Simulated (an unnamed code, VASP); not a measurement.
## CdC2 in VASP and in the unnamed code

```
Cd C
1.0
     4.78269    0.00000    0.00000
     0.00000    4.78269    0.00000
     0.00000    0.00000    3.56462
Cd C
2 4
Cartesian
  2.3913 0.0000 0.0000
  0.0000 2.3913 0.0000
  1.6449 1.6449 1.7823
  3.1378 1.6449 1.7823
  1.6449 3.1378 1.7823
  3.1378 3.1378 1.7823
```

Alike in both runs: functional PBE; k mesh 8 × 8 × 10; occupations gaussian, width 0.1 eV; no spin polarisation.

The unnamed code relaxed the structure, and its values are those at the end. VASP's run is a single point on that final structure, the one shown.

|  | VASP | unnamed code |
| --- | --- | --- |
| version | VASP 6.6.1 | unnamed code |
| potentials or method | VASP PAW PBE potentials, release 64 (Cd, C) | scalar-relativistic, plane waves, PAW |
| plane-wave cutoff (eV) | 520 | 420 |
| valence electrons in the cell | 40 | 56 |

The unnamed code gave:

* gap on the k mesh at the Fermi level (eV): none
* pressure (GPa): 0.0
* rms of the force components (eV/Å): 0.001

Which values does VASP return?

gap on the k mesh at the Fermi level (eV): none; pressure (GPa): 0.8; rms of the force components (eV/Å): 0.029.

A gap of «none» marks a metal or a gap that the smearing closes. VASP's potentials hold 40 valence electrons a cell and the unnamed code's 56, so a difference there can come from the potentials and not from the codes.

Run times:

|  | VASP | unnamed code |
| --- | --- | --- |
| wall time | not given | 45 s |
| run on | 1 core | 1 thread |
| processor | Intel Xeon 6975P-C (Granite Rapids) | Intel Xeon Platinum 8488C (Sapphire Rapids) |
| launch command | `mpirun -np 1 vasp_std > vasp.out` | `dft run input.yaml --threads 1 --pin off --max-ram 2560MiB --backend cpu --events-out ev --progress --plain --runs-dir out` |

Each time is that of a single run on a host shared with other jobs, which can slow it. The unnamed code's time covers its whole relaxation, of 4 steps. The unnamed code was a development build. These times show the scale of the cost.
